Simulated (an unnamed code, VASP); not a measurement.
**Two plane-wave programs on Be2H**

```
Be H
1.0
     3.31368    0.00000    0.00000
    -1.65684    2.86973    0.00000
     0.00000    0.00000    4.29068
Be H
4 2
Direct
  0.50000 0.00000 0.00000
  0.00000 0.50000 0.00000
  0.50000 0.50000 0.00000
  0.00000 0.00000 0.00000
  0.00000 0.00000 0.28739
  0.00000 0.00000 0.71261
```

Alike in both runs: task single point; functional PBE; k mesh 6 × 6 × 4; occupations gaussian, width 0.1 eV; no spin polarisation.

|  | VASP | unnamed code |
| --- | --- | --- |
| version | VASP 6.6.1 | unnamed code |
| potentials or method | VASP PAW PBE potentials, release 64 (Be, H) | scalar-relativistic, plane waves, PAW |
| plane-wave cutoff (eV) | 520 | 420 |
| valence electrons in the cell | 10 | 10 |

```tsv
	VASP	unnamed code	unnamed code less VASP
gap on the k mesh at the Fermi level (eV)	none	none	-
rms of the force components (eV/Å)	0.428	0.429	+0.0012
```

Atom by atom the forces differ by 0.001 eV/Å (rms over components). A gap of «none» marks a metal or a gap that the smearing closes.

The k mesh is coarse, so the values compare programs but aren't converged.

Run times:

- unnamed code: 1.6 s of wall time on 1 thread of an Arm Neoverse N1, started by `dft run input.yaml --threads 1 --pin off --max-ram 2560MiB --backend cpu --events-out ev --progress --plain --runs-dir out`.

Each run was timed once on a host shared with other jobs, which can slow it. A run may also have computed things that aren't shown. The unnamed code was a development build.
